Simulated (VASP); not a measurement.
# Nb2GeSb4 (P4/mmm) in VASP: single point with r2SCAN+rVV10

Aim: the single point of Nb2GeSb4 with r2SCAN+rVV10.

Everything below comes from runs of VASP 6.6.1. Logs are shortened: lines on timing, memory, paths and dates and some standing lists are left out, and cuts for length are marked.

## Step 1: The cell of the first run

It takes space group P4/mmm (No. 123, tetragonal). Conventional cell: a = 7.504 Å, b = 7.504 Å, c = 2.957 Å, α = 90.00°, β = 90.00°, γ = 90.00°. Nb (site symmetry mmm) has 2 Nb at 2.96 Å and 8 Sb at 3.04 Å and 4 Ge at 4.03 Å within 4.1 Å. Within 3.6 Å of Ge (site symmetry 4/mmm) lie 4 Sb at 2.72 Å and 2 Ge at 2.96 Å. Within 4.1 Å of Sb (site symmetry m2m) lie 3 Ge at 2.72 to 4.02 Å and 6 Sb at 2.96 to 3.84 Å and 4 Nb at 3.04 Å.

## Step 2: Single point, r2SCAN+rVV10

File POSCAR:

```
Nb2GeSb4
1.0
    7.5036494188      0.0000000000      0.0000000000
    0.0000000000      7.5036494188      0.0000000000
    0.0000000000      0.0000000000      2.9567379247
Nb Ge Sb
2 1 4
Direct
    0.5000000000      0.0000000000      0.5000000000
    0.0000000000      0.5000000000      0.5000000000
    0.0000000000      0.0000000000      0.0000000000
    0.2562020537      0.7437979463      0.0000000000
    0.2562020537      0.2562020537      0.0000000000
    0.7437979463      0.7437979463      0.0000000000
    0.7437979463      0.2562020537      0.0000000000
```

File INCAR.step1:

```
SYSTEM = Nb2GeSb4
PREC     = Accurate       ! precision mode
ENCUT    = 520            ! plane-wave cutoff, eV
ISMEAR   = -1             ! smearing method
SIGMA    = 0.03           ! smearing width, eV
LREAL    = .FALSE.        ! projectors in reciprocal space
LASPH    = .TRUE.         ! aspherical terms in the spheres
NELM     = 100            ! most SCF steps
NBANDS   = 39             ! bands
GGA      = PE             ! functional
ALGO     = Normal         ! electronic algorithm
EDIFF    = 1E-4           ! SCF threshold, eV
LWAVE    = .TRUE.         ! write WAVECAR
LCHARG   = .FALSE.        ! write CHGCAR
```

File INCAR.step2:

```
SYSTEM = Nb2GeSb4
PREC     = Accurate       ! precision mode
ENCUT    = 520            ! plane-wave cutoff, eV
EDIFF    = 1E-6           ! SCF threshold, eV
ISMEAR   = -1             ! smearing method
SIGMA    = 0.03           ! smearing width, eV
LREAL    = .FALSE.        ! projectors in reciprocal space
LASPH    = .TRUE.         ! aspherical terms in the spheres
NELM     = 100            ! most SCF steps
ALGO     = Normal         ! electronic algorithm
ISIF     = 2              ! what is computed and relaxed
LWAVE    = .FALSE.        ! write WAVECAR
LCHARG   = .TRUE.         ! write CHGCAR
METAGGA  = R2SCAN         ! meta-GGA
LMIXTAU  = .TRUE.       
LUSE_VDW = .TRUE.       
IVDW_NL  = 2            
BPARAM   = 11.95        
CPARAM   = 0.0093       
LELF     = .TRUE.         ! ELF
LVHAR    = .TRUE.       
NBANDS   = 39             ! bands
ISTART   = 1
```

File KPOINTS:

```
regular mesh
0
G
  4 4 10
  0 0 0
```

Potentials or basis: VASP PAW PBE potentials, release 64 (Nb_sv, Ge_d, Sb).

Command:

```sh
cat potpaw_PBE.64/Nb_sv/POTCAR potpaw_PBE.64/Ge_d/POTCAR potpaw_PBE.64/Sb/POTCAR > POTCAR
cp INCAR.step1 INCAR
mpirun -np 1 vasp_std > vasp.out
cp INCAR.step2 INCAR
mpirun -np 1 vasp_std > vasp.out
```

OUTCAR:

```text
SYSTEM = Nb2GeSb4
   PREC = Accurate
   ENCUT = 520
   EDIFF = 1E-6
   ISMEAR = -1
   LREAL = .FALSE.
   LASPH = .TRUE.
   NELM = 100
   ISIF = 2
   METAGGA = R2SCAN
   IVDW_NL = 2
   BPARAM = 11.95
   ISTART = 1

 ion  position               nearest neighbor table
   1  0.500  0.000  0.500-   4 3.04   5 3.04   6 3.04   7 3.04   4 3.04   5 3.04   6 3.04   7 3.04

   2  0.000  0.500  0.500-   4 3.04   5 3.04   6 3.04   7 3.04   4 3.04   5 3.04   6 3.04   7 3.04

   3  0.000  0.000  0.000-   4 2.72   5 2.72   6 2.72   7 2.72
   4  0.256  0.744  0.000-   3 2.72   2 3.04   1 3.04   1 3.04   2 3.04   5 3.66   6 3.66
   5  0.256  0.256  0.000-   3 2.72   2 3.04   1 3.04   1 3.04   2 3.04   4 3.66   7 3.66
   6  0.744  0.744  0.000-   3 2.72   2 3.04   1 3.04   1 3.04   2 3.04   4 3.66   7 3.66
   7  0.744  0.256  0.000-   3 2.72   2 3.04   1 3.04   1 3.04   2 3.04   5 3.66   6 3.66

  LATTYP: Found a simple tetragonal cell.
 ALAT       =     7.5036494188
 C/A-ratio  =     0.3940399877

  Lattice vectors:

 A1 = (   7.5036494188,   0.0000000000,   0.0000000000)
 A2 = (   0.0000000000,   7.5036494188,   0.0000000000)
 A3 = (   0.0000000000,   0.0000000000,   2.9567379247)

Analysis of symmetry for initial positions (statically):
=====================================================================
 Subroutine PRICEL returns:
 Original cell was already a primitive cell.

 Routine SETGRP: Setting up the symmetry group for a
 simple tetragonal supercell.

 Subroutine GETGRP returns: Found 16 space group operations
 (whereof 16 operations were pure point group operations)
 out of a pool of 16 trial point group operations.

The static configuration has the point symmetry D_4h.

Analysis of symmetry for dynamics (positions and initial velocities):
=====================================================================
 Subroutine PRICEL returns:
 Original cell was already a primitive cell.

 Routine SETGRP: Setting up the symmetry group for a
 simple tetragonal supercell.

 Subroutine GETGRP returns: Found 16 space group operations
 (whereof 16 operations were pure point group operations)
 out of a pool of 16 trial point group operations.

The dynamic configuration has the point symmetry D_4h.

 Subroutine INISYM returns: Found 16 space group operations
 (whereof 16 operations are pure point group operations),
 and found     1 'primitive' translations

----------------------------------------------------------------------------------------

                                     Primitive cell

  volume of cell :     166.4784

  direct lattice vectors                    reciprocal lattice vectors
     7.503649419  0.000000000  0.000000000     0.133268486  0.000000000  0.000000000
     0.000000000  7.503649419  0.000000000     0.000000000  0.133268486  0.000000000
     0.000000000  0.000000000  2.956737925     0.000000000  0.000000000  0.338210564

  length of vectors
     7.503649419  7.503649419  2.956737925     0.133268486  0.133268486  0.338210564

  position of ions in fractional coordinates (direct lattice)
     0.500000000  0.000000000  0.500000000
     0.000000000  0.500000000  0.500000000
     0.000000000  0.000000000  0.000000000
     0.256202054  0.743797946  0.000000000
     0.256202054  0.256202054  0.000000000
     0.743797946  0.743797946  0.000000000
     0.743797946  0.256202054  0.000000000

  ion indices of the primitive-cell ions
   primitive index   ion index
                 1           1
                 2           2
                 3           3
                 4           4
                 5           5
                 6           6
                 7           7

----------------------------------------------------------------------------------------

 KPOINTS: regular mesh

Automatic generation of k-mesh.
 Grid dimensions read from file:
 generate k-points for:    4    4   10

 Generating k-lattice:

  Cartesian coordinates                     Fractional coordinates (reciprocal lattice)
     0.033317122  0.000000000  0.000000000     0.250000000  0.000000000  0.000000000
     0.000000000  0.033317122  0.000000000     0.000000000  0.250000000  0.000000000
     0.000000000  0.000000000  0.033821056     0.000000000  0.000000000  0.100000000

  Length of vectors
     0.033317122  0.033317122  0.033821056

  Shift w.r.t. Gamma in fractional coordinates (k-lattice)
     0.000000000  0.000000000  0.000000000

 Subroutine IBZKPT returns following result:
 ===========================================

 Found     36 irreducible k-points:

 Following reciprocal coordinates:
            Coordinates               Weight
  0.000000  0.000000  0.000000      1.000000
  0.250000  0.000000  0.000000      4.000000
  0.500000  0.000000  0.000000      2.000000
  0.250000  0.250000  0.000000      4.000000
  0.500000  0.250000  0.000000      4.000000
  0.500000  0.500000  0.000000      1.000000
[... 16 lines left out ...]
  0.500000  0.250000  0.300000      8.000000
  0.500000  0.500000  0.300000      2.000000
 [... further k-points ...]
   k-points           NKPTS =     36   k-points in BZ     NKDIM =     36   number of bands    NBANDS=     39
   number of dos      NEDOS =    301   number of ions     NIONS =      7
   total plane-waves  NPLWV =  75264
   dimension x,y,z NGX =    56 NGY =   56 NGZ =   24
   dimension x,y,z NGXF=   112 NGYF=  112 NGZF=   48
   ions per type =               2   1   4
   NGX,Y,Z   is equivalent  to a cutoff of  12.41, 12.41, 13.49 a.u.
   NGXF,Y,Z  is equivalent  to a cutoff of  24.81, 24.81, 26.99 a.u.
 SYSTEM =  Nb2GeSb4
   PREC   = accura    normal or accurate (medium, high low for compatibility)
   ISTART =      1    job   : 0-new  1-cont  2-samecut
   ICHARG =      0    charge: 1-file 2-atom 10-const
   ISPIN  =      1    spin polarized calculation?
   LNONCOLLINEAR =      F non collinear calculations
   LSORBIT =      F    spin-orbit coupling
   LASPH  =      T    aspherical Exc in radial PAW
   ENCUT  =  520.0 eV  38.22 Ry    6.18 a.u.  13.95 13.95  5.50*2*pi/ulx,y,z
   NELM   =    100;   NELMIN=  2; NELMDL=  0     # of ELM steps
   EDIFF  = 0.1E-05   stopping-criterion for ELM
   LREAL  =      F    real-space projection
   EDIFFG = 0.1E-04   stopping-criterion for IOM
   NSW    =      0    number of steps for IOM
   IBRION =     -1    ionic relax: 0-MD 1-quasi-New 2-CG
   NFREE  =      0    steps in history (QN), initial steepest desc. (CG)
   ISIF   =      2    stress and relaxation
   ISYM   =      2    0-nonsym 1-usesym 2-fastsym
   POTIM  = 0.5000    time-step for ionic-motion
   TEBEG  =    0.0;   TEEND  =   0.0 temperature during run
   PSTRESS=    0.0 pullay stress
   NELECT =      60.0000    total number of electrons
   NUPDOWN=      -1.0000    fix difference up-down
   EMIN   =  10.00;   EMAX   =-10.00  energy-range for DOS
   EFERMI =   0.00;   METHOD = LEGACY
   ISMEAR =    -1;   SIGMA  =   0.03  broadening in eV -4-tet -1-fermi 0-gaus
   EFERMI_NEDOS =   21; number of points for ismear=-14 and -15
   IALGO  =     38    algorithm
   IMIX   =      4    mixing-type and parameters
     AMIX     =   0.40;   BMIX     =  1.00
     AMIX_MAG =   1.60;   BMIX_MAG =  1.00
  volume/ion in A,a.u.               =      23.78       160.49
  Fermi-wavevector in a.u.,A,eV,Ry     =   1.165036  2.201598 18.467303  1.357308
  Thomas-Fermi vector in A             =   2.301567
   LORBIT       =      0    0 simple, 1 ext, 2 COOP (PROOUT), +10 PAW based schemes
   METAGGA = R2SCAN    functional components
   LHFCALC =     F    Hartree Fock is set to
   AEXX    =    0.0000 exact exchange contribution
   IVDW_NL    =     2    kernel type
   BPARAM     =11.9500
   IVDW    =     0    specifies the selected vdW correction
   LEPSILON=     F    determine dielectric tensor
   LRPA    =     F    only Hartree local field effects (RPA)
 non-spin polarized calculation
  energy-cutoff  :      520.00
  volume of cell :      166.48
 maximum number of plane-waves:      4536
 NGX is ok and might be reduce to    56

 number of electron      59.9999979 magnetization

 Free energy of the ion-electron system (eV)
  ---------------------------------------------------
  ext. energy  EPLUGINS =         0.00000000
  ---------------------------------------------------
  free energy    TOTEN  =      -162.61200881 eV

  energy without entropy =     -162.58901360  energy(sigma->0) =     -162.60051121

 E-fermi :   8.8642     XC(G=0): -11.3179

 val. band max:        8.8619653524   @ k =   0.2500   0.2500   0.2000
 cond. band min:       8.8774881092   @ k =   0.2500   0.2500   0.4000
 fundamental gap:      0.0155227568
 Fermi energy:         8.8642317090

 k-point     1 :       0.0000    0.0000    0.0000
  band No.  band energies     occupation
      1     -48.5338      2.00000
      2     -48.5337      2.00000
      3     -23.9765      2.00000
      4     -23.9765      2.00000
      5     -23.9320      2.00000
      6     -23.9320      2.00000
[... 31 lines left out ...]
     38      12.1949      0.00000
     39      13.1912      0.00000

 k-point     2 :       0.2500    0.0000    0.0000
  band No.  band energies     occupation
      1     -48.5338      2.00000
      2     -48.5337      2.00000
      3     -23.9765      2.00000
      4     -23.9765      2.00000
      5     -23.9320      2.00000
      6     -23.9320      2.00000
[... 31 lines left out ...]
     38      12.8833      0.00000
     39      13.1686      0.00000

 k-point     3 :       0.5000    0.0000    0.0000
  band No.  band energies     occupation
      1     -48.5338      2.00000
      2     -48.5338      2.00000
      3     -23.9765      2.00000
      4     -23.9765      2.00000
      5     -23.9321      2.00000
      6     -23.9320      2.00000
[... 832 lines left out ...]
 k-point    23 :       0.5000    0.2500    0.3000
  band No.  band energies     occupation
      1     -48.4824      2.00000
      2     -48.4824      2.00000
      3     -23.9375      2.00000
      4     -23.9375      2.00000
      5     -23.9191      2.00000
      6     -23.9163      2.00000
[... 31 lines left out ...]
     38      10.1569      0.00000
     39      11.8953      0.00000

 k-point    24 :       0.5000    0.5000    0.3000
  band No.  band energies     occupation
      1     -48.4824      2.00000
      2     -48.4824      2.00000
      3     -23.9375      2.00000
      4     -23.9375      2.00000
      5     -23.9197      2.00000
      6     -23.9157      2.00000
[... 31 lines left out ...]
     38      11.0588      0.00000
     39      11.3269      0.00000

 [... further k-points ...]

------------------------ aborting loop because EDIFF is reached ----------------------------------------

  FORCE on cell =-STRESS in cart. coord.  units (eV):
  Direction    XX          YY          ZZ          XY          YZ          ZX
  --------------------------------------------------------------------------------------
  -------------------------------------------------------------------------------------
  Total       -0.0839256     -0.0839256     -0.0284308      0.0000000     -0.0000000     -0.0000000
  in kB       -0.8076943     -0.8076943     -0.2736163      0.0000000     -0.0000000     -0.0000000
  external PRESSURE =      -0.6296683 kB  Pullay stress =       0.0000000 kB

 VOLUME and BASIS-vectors are now :
 -----------------------------------------------------------------------------
  energy-cutoff  :      520.00
  volume of cell :      166.48
      direct lattice vectors                 reciprocal lattice vectors
     7.503649419  0.000000000  0.000000000     0.133268486  0.000000000  0.000000000
     0.000000000  7.503649419  0.000000000     0.000000000  0.133268486  0.000000000
     0.000000000  0.000000000  2.956737925     0.000000000  0.000000000  0.338210564

 POSITION                                       TOTAL-FORCE (eV/Angst)
 -----------------------------------------------------------------------------------
      3.75182      0.00000      1.47837         0.000000      0.000000      0.000000
      0.00000      3.75182      1.47837         0.000000      0.000000      0.000000
      0.00000      0.00000      0.00000         0.000000      0.000000      0.000000
      1.92245      5.58120      0.00000         0.018053     -0.018053     -0.000000
      1.92245      1.92245      0.00000         0.018053      0.018053      0.000000
      5.58120      5.58120      0.00000        -0.018053     -0.018053      0.000000
      5.58120      1.92245      0.00000        -0.018053      0.018053      0.000000
 -----------------------------------------------------------------------------------
    total drift:                                0.000000     -0.000000     -0.000000

  FREE ENERGIE OF THE ION-ELECTRON SYSTEM (eV)
  ---------------------------------------------------
  free  energy   TOTEN  =      -162.6120088143 eV

  energy  without entropy=     -162.5890136012  energy(sigma->0) =     -162.60051121
```

Run time: 16 min. Hardware: 1 thread of Intel Xeon 8481C, shared host; peak memory 0.71 GiB.

Results:

| Quantity | Value |
| --- | --- |
| Free energy | -162.6120 eV |
| Pressure | -0.1 GPa |
| Largest force | 0.026 eV/Å |
| Band gap on the k mesh | zero (bands 30 and 31 overlap by 1.86 eV) |

Forces in eV/Å, atoms in the order of the input:
```
Nb   0.000  0.000  0.000
Nb   0.000  0.000  0.000
Ge   0.000  0.000  0.000
Sb   0.018 -0.018  0.000
Sb   0.018  0.018  0.000
Sb  -0.018 -0.018  0.000
Sb  -0.018  0.018  0.000
```

Levels at points of the mesh, in eV from the Fermi level:
| k point | band 27 | band 28 | band 29 | band 30 | band 31 | band 32 | band 33 | band 34 |
| --- | --- | --- | --- | --- | --- | --- | --- | --- |
| (0.00, 0.00, 0.00) | -1.70 | -1.24 | 0.02 | 1.03 | 1.18 | 1.28 | 1.28 | 1.75 |
| (0.50, 0.00, 0.00) | -2.02 | -1.24 | 0.13 | 1.34 | 1.47 | 1.47 | 1.49 | 1.52 |
| (0.50, 0.50, 0.00) | -2.51 | 0.39 | 0.39 | 0.59 | 1.26 | 1.26 | 1.64 | 1.64 |
| (0.00, 0.00, 0.50) | -1.11 | -1.11 | -0.64 | -0.42 | 0.06 | 0.08 | 0.08 | 0.30 |
| (0.50, 0.00, 0.50) | -2.36 | -2.33 | -0.67 | -0.31 | 0.19 | 0.42 | 0.43 | 0.84 |
| (0.50, 0.50, 0.50) | -1.94 | -0.90 | -0.90 | -0.53 | -0.53 | -0.48 | -0.24 | -0.24 |

Caveat: the PAW data sets were made with another functional, which shifts forces and pressure a little; spin-orbit coupling is left out, which moves the levels of the heavy elements.
